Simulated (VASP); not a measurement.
A run of VASP 6.6.1:

File INCAR:

```
SYSTEM = SnO
ALGO     = Normal         ! electronic algorithm
EDIFF    = 1E-6           ! SCF threshold, eV
ENCUT    = 1340           ! plane-wave cutoff, eV
GGA      = PE             ! functional
GGA_COMPAT= .False.      
ISIF     = 2              ! what is computed and relaxed
ISMEAR   = -1             ! smearing method
LASPH    = .True.         ! aspherical terms in the spheres
LCHARG   = .False.        ! write CHGCAR
LREAL    = .False.        ! projectors in reciprocal space
LWAVE    = .False.        ! write WAVECAR
NBANDS   = 28             ! bands
NELM     = 120            ! most SCF steps
PREC     = Accurate       ! precision mode
SIGMA    = 0.05           ! smearing width, eV
```

Contents of KPOINTS:

```
k-points
0
Gamma
  7 7 6
  0 0 0
```

Contents of POSCAR:

```
SnO
1.0
    3.8682795720      0.0000000000      0.0000000000
    0.0000000000      3.8682795720      0.0000000000
    0.0000000000      0.0000000000      5.0665285968
Sn O
2 2
Direct
    0.5000000000      0.0000000000      0.7712320513
    0.0000000000      0.5000000000      0.2287679487
    0.0000000000      0.0000000000      0.0000000000
    0.5000000000      0.5000000000      0.0000000000
```

Potentials or basis: VASP PAW PBE potentials, release 64 (Sn_d, O_h).

The run is started by

```console
$ cat potpaw_PBE.64/Sn_d/POTCAR potpaw_PBE.64/O_h/POTCAR > POTCAR
$ mpirun -np 1 vasp_std > vasp.out
```

Hardware: 1 thread of AMD EPYC 7R43 64-Core Processor (Zen 3) (shared host).

**Question.** Estimate the wall time of this run.

**Answer.** Wall time 4.6 min on 1 thread of AMD EPYC 7R43 64-Core Processor (Zen 3), on a shared host, peak memory 0.49 GiB. Counts: scf iterations 15, k points 40.
